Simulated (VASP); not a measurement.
Ti: single point with PBE

Crystal: Ti.

```
CELL_PARAMETERS angstrom
5.09761 0.00000 0.00000
-2.54881 7.64642 0.00000
0.00000 0.00000 4.56777
ATOMIC_POSITIONS crystal
Ti 0.72645 0.79995 0.25000
Ti 0.52645 0.39995 0.25000
Ti 0.12645 0.59995 0.25000
Ti 0.32645 0.99995 0.25000
Ti 0.92645 0.19995 0.25000
Ti 0.47355 0.60005 0.75000
Ti 0.27355 0.20005 0.75000
Ti 0.87355 0.40005 0.75000
Ti 0.07355 0.80005 0.75000
Ti 0.67355 0.00005 0.75000
```

* Program: VASP 6.6.1
* Task: single point
* Functional: PBE
* Potentials or basis: VASP PAW PBE potentials, release 64 (Ti_sv)
* Cutoff: 500 eV
* k mesh: 7 × 5 × 8
* Occupations: gaussian, width 0.1 eV
* Spin: no spin polarisation

* Pressure: -2.7 GPa
* Band gap on the k mesh: zero (bands 60 and 61 overlap by 0.39 eV)

Stress tensor (GPa, compression positive):
```
-2.81  0.03  0.00
 0.03 -4.96  0.00
 0.00  0.00 -0.38
```

Levels at points of the mesh, in eV from the Fermi level:
```tsv
k point	band 58	band 59	band 60	band 61	band 62	band 63
(0.00, 0.00, 0.00)	-0.98	0.00	0.00	0.33	0.33	0.46
(0.00, 0.00, 0.50)	-0.57	-0.05	-0.05	-0.05	-0.05	0.00
```

Wall time 41 min on 1 thread of Oxide Virtual Turin-like Processor (shared host), peak memory 0.73 GiB.
